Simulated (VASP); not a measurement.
Set up this calculation in VASP 6.6.1, as the native input.

| Property | Result |
| --- | --- |
| Task | single point |
| Functional | PBEsol |
| Potentials or basis | VASP PAW PBE potentials, release 64 (Ba_sv) |
| Cutoff | 520 eV |
| k mesh | 8 × 8 × 9 |
| Occupations | fermi-dirac, width 0.1 eV |
| Spin | no spin polarisation |
| Dipole correction | no |
| Further INCAR settings | ALGO = Normal; EDIFF = 1e-06; NBANDS = 11 |

The structure of Ba lies in POSCAR:

```
Ba
1.0
    3.8123687707      0.0000000000      0.0000000000
    0.0000000000      3.8123687707      0.0000000000
    0.0000000000      0.0000000000      3.8102335523
Ba
1
Direct
    0.5000000000      0.5000000000      0.5000000000
```

This isn't the form of Ba at room conditions, which is bcc.

These files were run (other wordings do the same):

INCAR

```
PREC = Accurate ; ENCUT = 520
EDIFF = 1E-6 ; ISMEAR = -1
SIGMA = 0.1 ; LREAL = False
LASPH = True ; NELM = 60
ALGO = Normal ; ISIF = 2
LWAVE = False ; LCHARG = False
GGA = PS ; NBANDS = 11
```

KPOINTS

```
Automatic mesh
0
Gamma
  8 8 9
```

Potentials or basis: VASP PAW PBE potentials, release 64 (Ba_sv).

Command:

```bash
$ cat potpaw_PBE.64/Ba_sv/POTCAR > POTCAR
$ mpirun -np 1 vasp_std > vasp.out
```

Results of the run:

```json
{
 "Pressure": "0.2 GPa",
 "Band gap on the k mesh": "zero (bands 5 and 6 overlap by 0.04 eV)"
}
```

Caveat: the PAW data sets were made with another functional, which shifts forces and pressure a little; spin-orbit coupling is left out, which moves the levels of the heavy elements.

It took 9.4 s on 1 thread of Intel(R) Xeon(R) 6975P-C (Granite Rapids), with other jobs on the host, peak memory 0.18 GiB.
